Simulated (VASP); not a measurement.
# AlCo (Pm-3m) in VASP: single point with LDA

Aim: the single point of AlCo with LDA.

Everything below comes from runs of VASP 6.6.1. Logs are shortened: lines on timing, memory, paths and dates and some standing lists are left out, and cuts for length are marked.

## Step 1: The cell of the first run

It takes space group Pm-3m (No. 221, cubic). The conventional cell has a = 2.794 Å, b = 2.794 Å, c = 2.794 Å, α = 90.00°, β = 90.00°, γ = 90.00°. Within 3.2 Å of Al (site symmetry m-3m) lie 8 Co at 2.42 Å and 6 Al at 2.79 Å. Co (site symmetry m-3m) has 8 Al at 2.42 Å and 6 Co at 2.79 Å within 3.2 Å.

## Step 2: Single point, LDA

INCAR reads:

```
PREC = Accurate
ENCUT = 600
EDIFF = 1E-6
ISMEAR = 0
SIGMA = 0.1
LREAL = False
LASPH = True
NELM = 120
ALGO = Normal
ISIF = 2
LWAVE = False
LCHARG = False
NBANDS = 13
GGA_COMPAT = False
```

KPOINTS reads:

```
Automatic mesh
0
Gamma
  12 12 12
```

POSCAR reads:

```
AlCo
1.0
    2.7936848909      0.0000000000      0.0000000000
    0.0000000000      2.7936848909      0.0000000000
    0.0000000000      0.0000000000      2.7936848909
Al Co
1 1
Direct
    0.0000000000      0.0000000000      0.0000000000
    0.5000000000      0.5000000000      0.5000000000
```

Potentials or basis: VASP PAW LDA potentials, release 64 (Al, Co).

On the command line:

```
> cat potpaw_LDA.64/Al/POTCAR potpaw_LDA.64/Co/POTCAR > POTCAR
> mpirun -np 1 vasp_std > vasp.out
```

OUTCAR:

```text
PREC = Accurate
   ENCUT = 600
   EDIFF = 1E-6
   ISMEAR = 0
   LREAL = False
   LASPH = True
   NELM = 120
   ISIF = 2

 ion  position               nearest neighbor table
   1  0.000  0.000  0.000-   2 2.42   2 2.42   2 2.42   2 2.42   2 2.42   2 2.42   2 2.42   2 2.42

   2  0.500  0.500  0.500-   1 2.42   1 2.42   1 2.42   1 2.42   1 2.42   1 2.42   1 2.42   1 2.42

  LATTYP: Found a simple cubic cell.
 ALAT       =     2.7936848909

  Lattice vectors:

 A1 = (   2.7936848909,   0.0000000000,   0.0000000000)
 A2 = (   0.0000000000,   2.7936848909,   0.0000000000)
 A3 = (   0.0000000000,   0.0000000000,   2.7936848909)

Analysis of symmetry for initial positions (statically):
=====================================================================
 Subroutine PRICEL returns:
 Original cell was already a primitive cell.

 Routine SETGRP: Setting up the symmetry group for a
 simple cubic supercell.

 Subroutine GETGRP returns: Found 48 space group operations
 (whereof 48 operations were pure point group operations)
 out of a pool of 48 trial point group operations.

The static configuration has the point symmetry O_h .

Analysis of symmetry for dynamics (positions and initial velocities):
=====================================================================
 Subroutine PRICEL returns:
 Original cell was already a primitive cell.

 Routine SETGRP: Setting up the symmetry group for a
 simple cubic supercell.

 Subroutine GETGRP returns: Found 48 space group operations
 (whereof 48 operations were pure point group operations)
 out of a pool of 48 trial point group operations.

The dynamic configuration has the point symmetry O_h .

 Subroutine INISYM returns: Found 48 space group operations
 (whereof 48 operations are pure point group operations),
 and found     1 'primitive' translations

----------------------------------------------------------------------------------------

                                     Primitive cell

  volume of cell :      21.8038

  direct lattice vectors                    reciprocal lattice vectors
     2.793684891  0.000000000  0.000000000     0.357950177  0.000000000  0.000000000
     0.000000000  2.793684891  0.000000000     0.000000000  0.357950177  0.000000000
     0.000000000  0.000000000  2.793684891     0.000000000  0.000000000  0.357950177

  length of vectors
     2.793684891  2.793684891  2.793684891     0.357950177  0.357950177  0.357950177

  position of ions in fractional coordinates (direct lattice)
     0.000000000  0.000000000  0.000000000
     0.500000000  0.500000000  0.500000000

  ion indices of the primitive-cell ions
   primitive index   ion index
                 1           1
                 2           2

----------------------------------------------------------------------------------------

 KPOINTS: Automatic mesh

Automatic generation of k-mesh.
 Grid dimensions read from file:
 generate k-points for:   12   12   12

 Generating k-lattice:

  Cartesian coordinates                     Fractional coordinates (reciprocal lattice)
     0.029829181  0.000000000  0.000000000     0.083333333  0.000000000  0.000000000
     0.000000000  0.029829181  0.000000000     0.000000000  0.083333333  0.000000000
     0.000000000  0.000000000  0.029829181     0.000000000  0.000000000  0.083333333

  Length of vectors
     0.029829181  0.029829181  0.029829181

  Shift w.r.t. Gamma in fractional coordinates (k-lattice)
     0.000000000  0.000000000  0.000000000

 Subroutine IBZKPT returns following result:
 ===========================================

 Found     84 irreducible k-points:

 Following reciprocal coordinates:
            Coordinates               Weight
  0.000000  0.000000  0.000000      1.000000
  0.083333  0.000000  0.000000      6.000000
  0.166667  0.000000  0.000000      6.000000
  0.250000  0.000000  0.000000      6.000000
  0.333333  0.000000  0.000000      6.000000
  0.416667  0.000000  0.000000      6.000000
[... 16 lines left out ...]
  0.333333  0.333333  0.000000     12.000000
  0.416667  0.333333  0.000000     24.000000
 [... further k-points ...]
   k-points           NKPTS =     84   k-points in BZ     NKDIM =     84   number of bands    NBANDS=     13
   number of dos      NEDOS =    301   number of ions     NIONS =      2
   total plane-waves  NPLWV =  13824
   dimension x,y,z NGX =    24 NGY =   24 NGZ =   24
   dimension x,y,z NGXF=    48 NGYF=   48 NGZF=   48
   ions per type =               1   1
   NGX,Y,Z   is equivalent  to a cutoff of  14.28, 14.28, 14.28 a.u.
   NGXF,Y,Z  is equivalent  to a cutoff of  28.56, 28.56, 28.56 a.u.
 SYSTEM =  unknown system
   PREC   = accura    normal or accurate (medium, high low for compatibility)
   ISTART =      0    job   : 0-new  1-cont  2-samecut
   ICHARG =      2    charge: 1-file 2-atom 10-const
   ISPIN  =      1    spin polarized calculation?
   LNONCOLLINEAR =      F non collinear calculations
   LSORBIT =      F    spin-orbit coupling
   LASPH  =      T    aspherical Exc in radial PAW
   ENCUT  =  600.0 eV  44.10 Ry    6.64 a.u.   5.58  5.58  5.58*2*pi/ulx,y,z
   NELM   =    120;   NELMIN=  2; NELMDL= -5     # of ELM steps
   EDIFF  = 0.1E-05   stopping-criterion for ELM
   LREAL  =      F    real-space projection
   EDIFFG = 0.1E-04   stopping-criterion for IOM
   NSW    =      0    number of steps for IOM
   IBRION =     -1    ionic relax: 0-MD 1-quasi-New 2-CG
   NFREE  =      0    steps in history (QN), initial steepest desc. (CG)
   ISIF   =      2    stress and relaxation
   ISYM   =      2    0-nonsym 1-usesym 2-fastsym
   POTIM  = 0.5000    time-step for ionic-motion
   TEBEG  =    0.0;   TEEND  =   0.0 temperature during run
   PSTRESS=    0.0 pullay stress
   NELECT =      12.0000    total number of electrons
   NUPDOWN=      -1.0000    fix difference up-down
   EMIN   =  10.00;   EMAX   =-10.00  energy-range for DOS
   EFERMI =   0.00;   METHOD = LEGACY
   ISMEAR =     0;   SIGMA  =   0.10  broadening in eV -4-tet -1-fermi 0-gaus
   EFERMI_NEDOS =   21; number of points for ismear=-14 and -15
   IALGO  =     38    algorithm
   IMIX   =      4    mixing-type and parameters
     AMIX     =   0.40;   BMIX     =  1.00
     AMIX_MAG =   1.60;   BMIX_MAG =  1.00
  volume/ion in A,a.u.               =      10.90        73.57
  Fermi-wavevector in a.u.,A,eV,Ry     =   1.341604  2.535265 24.489161  1.799903
  Thomas-Fermi vector in A             =   2.469825
   LORBIT       =      0    0 simple, 1 ext, 2 COOP (PROOUT), +10 PAW based schemes
   GGA     = CA    functional components
   LHFCALC =     F    Hartree Fock is set to
   AEXX    =    0.0000 exact exchange contribution
   IVDW    =     0    specifies the selected vdW correction
   LEPSILON=     F    determine dielectric tensor
   LRPA    =     F    only Hartree local field effects (RPA)
 non-spin polarized calculation
 Gauss-broadening in eV      SIGMA  =   0.10
  energy-cutoff  :      600.00
  volume of cell :       21.80
 maximum number of plane-waves:       743
 NGX is ok and might be reduce to    24

 number of electron      12.0000001 magnetization

 Free energy of the ion-electron system (eV)
  ---------------------------------------------------
  ext. energy  EPLUGINS =         0.00000000
  ---------------------------------------------------
  free energy    TOTEN  =       -13.71111112 eV

  energy without entropy =      -13.70707440  energy(sigma->0) =      -13.70909276

 E-fermi :  11.1286     XC(G=0): -12.8072

 val. band max:       11.1240450731   @ k =   0.5000   0.3333   0.0000
 cond. band min:      11.1679560242   @ k =   0.5000   0.3333   0.0833
 fundamental gap:      0.0439109511
 Fermi energy:        11.1285718084

 k-point     1 :       0.0000    0.0000    0.0000
  band No.  band energies     occupation
      1      -0.2973      2.00000
      2       7.8560      2.00000
      3       7.8560      2.00000
      4      10.2412      2.00000
      5      10.2412      2.00000
      6      10.2412      2.00000
      7      17.3706      0.00000
      8      17.3706      0.00000
      9      17.3706      0.00000
     10      20.1925      0.00000
     11      20.1925      0.00000
     12      27.3013      0.00000
     13      33.3615      0.00000

 k-point     2 :       0.0833    0.0000    0.0000
  band No.  band energies     occupation
      1      -0.1600      2.00000
      2       7.8469      2.00000
      3       7.8951      2.00000
      4      10.1645      2.00000
      5      10.1645      2.00000
      6      10.2495      2.00000
      7      16.1722      0.00000
      8      17.5620      0.00000
      9      17.5620      0.00000
     10      20.1660      0.00000
     11      21.3006      0.00000
     12      27.7257      0.00000
     13      32.0001      0.00000

 k-point     3 :       0.1667    0.0000    0.0000
  band No.  band energies     occupation
      1       0.2482      2.00000
      2       7.7680      2.00000
      3       8.0041      2.00000
      4       9.9671      2.00000
      5       9.9671      2.00000
      6      10.2723      2.00000
      7      14.3336      0.00000
      8      18.1049      0.00000
      9      18.1049      0.00000
     10      20.0886      0.00000
     11      22.8429      0.00000
     12      29.0521      0.00000
     13      29.9466      0.00000

 k-point     4 :       0.2500    0.0000    0.0000
  band No.  band energies     occupation
      1       0.9162      2.00000
      2       7.4542      2.00000
      3       8.1589      2.00000
      4       9.7212      2.00000
      5       9.7212      2.00000
      6      10.3035      2.00000
      7      12.7796      0.00000
      8      18.9308      0.00000
      9      18.9308      0.00000
     10      19.9700      0.00000
     11      24.0651      0.00000
     12      27.9419      0.00000
     13      27.9419      0.00000

 k-point     5 :       0.3333    0.0000    0.0000
  band No.  band energies     occupation
      1       1.8245      2.00000
      2       6.6981      2.00000
      3       8.3211      2.00000
      4       9.4969      2.00000
      5       9.4969      2.00000
      6      10.3350      2.00000
      7      11.8110      0.00000
      8      19.8344      0.00000
      9      19.9711      0.00000
     10      19.9711      0.00000
     11      25.0903      0.00000
     12      26.0836      0.00000
     13      26.0836      0.00000
[... 257 lines left out ...]
 k-point    22 :       0.5000    0.2500    0.0000
  band No.  band energies     occupation
      1       4.8009      2.00000
      2       5.4144      2.00000
      3       8.7310      2.00000
      4       8.8946      2.00000
      5       9.3960      2.00000
      6       9.9079      2.00000
      7      11.2316      0.14511
      8      16.9754      0.00000
      9      16.9767      0.00000
     10      23.7416      0.00000
     11      23.9550      0.00000
     12      24.2062      0.00000
     13      27.9454      0.00000

 k-point    23 :       0.3333    0.3333    0.0000
  band No.  band energies     occupation
      1       3.6913      2.00000
      2       7.2761      2.00000
      3       8.1513      2.00000
      4       9.0523      2.00000
      5       9.6091      2.00000
      6       9.6892      2.00000
      7      11.8198      0.00000
      8      14.4886      0.00000
      9      18.1422      0.00000
     10      22.3115      0.00000
     11      24.3169      0.00000
     12      27.0576      0.00000
     13      28.1428      0.00000

 k-point    24 :       0.4167    0.3333    0.0000
  band No.  band energies     occupation
      1       4.5724      2.00000
      2       6.7596      2.00000
      3       8.3923      2.00000
      4       8.9665      2.00000
      5       9.4997      2.00000
      6       9.6895      2.00000
      7      11.3363      0.00330
      8      14.7447      0.00000
      9      16.7906      0.00000
     10      23.3102      0.00000
     11      24.8805      0.00000
     12      26.0415      0.00000
     13      28.0892      0.00000

 [... further k-points ...]

------------------------ aborting loop because EDIFF is reached ----------------------------------------

  FORCE on cell =-STRESS in cart. coord.  units (eV):
  Direction    XX          YY          ZZ          XY          YZ          ZX
  --------------------------------------------------------------------------------------
  -------------------------------------------------------------------------------------
  Total        0.0437018      0.0437018      0.0437018      0.0000000     -0.0000000     -0.0000000
  in kB        3.2112747      3.2112747      3.2112747      0.0000000     -0.0000000     -0.0000000
  external PRESSURE =       3.2112747 kB  Pullay stress =       0.0000000 kB

 VOLUME and BASIS-vectors are now :
 -----------------------------------------------------------------------------
  energy-cutoff  :      600.00
  volume of cell :       21.80
      direct lattice vectors                 reciprocal lattice vectors
     2.793684891  0.000000000  0.000000000     0.357950177  0.000000000  0.000000000
     0.000000000  2.793684891  0.000000000     0.000000000  0.357950177  0.000000000
     0.000000000  0.000000000  2.793684891     0.000000000  0.000000000  0.357950177

 POSITION                                       TOTAL-FORCE (eV/Angst)
 -----------------------------------------------------------------------------------
      0.00000      0.00000      0.00000         0.000000      0.000000      0.000000
      1.39684      1.39684      1.39684         0.000000      0.000000      0.000000
 -----------------------------------------------------------------------------------
    total drift:                                0.000000     -0.000000     -0.000000

  FREE ENERGIE OF THE ION-ELECTRON SYSTEM (eV)
  ---------------------------------------------------
  free  energy   TOTEN  =       -13.7111111244 eV

  energy  without entropy=      -13.7070743991  energy(sigma->0) =      -13.70909276
```

Wall time 14 s (1 thread of Intel Xeon 8481C, shared host); peak memory 0.15 GiB.

Results:

* Free energy: -13.7111 eV
* Pressure: 0.3 GPa
* Band gap on the k mesh: zero (bands 6 and 7 overlap by 2.72 eV)

Levels at points of the mesh, in eV from the Fermi level:
| k point | band 4 | band 5 | band 6 | band 7 | band 8 | band 9 |
| --- | --- | --- | --- | --- | --- | --- |
| (0.00, 0.00, 0.00) | -0.89 | -0.89 | -0.89 | 6.24 | 6.24 | 6.24 |
| (0.50, 0.00, 0.00) | -1.84 | -1.84 | -0.76 | 0.17 | 8.55 | 10.92 |
| (0.50, 0.50, 0.00) | -2.74 | -1.62 | -1.62 | -0.30 | 2.59 | 3.85 |
| (0.50, 0.50, 0.50) | -0.26 | -0.26 | 2.42 | 2.42 | 2.42 | 4.58 |

Caveat: the run has no spin polarisation. Spin polarisation is off, so any magnetic state and its effect on volume and gap are missing.

The gap in the log of VASP goes by the Fermi energy; the results here count the filled bands.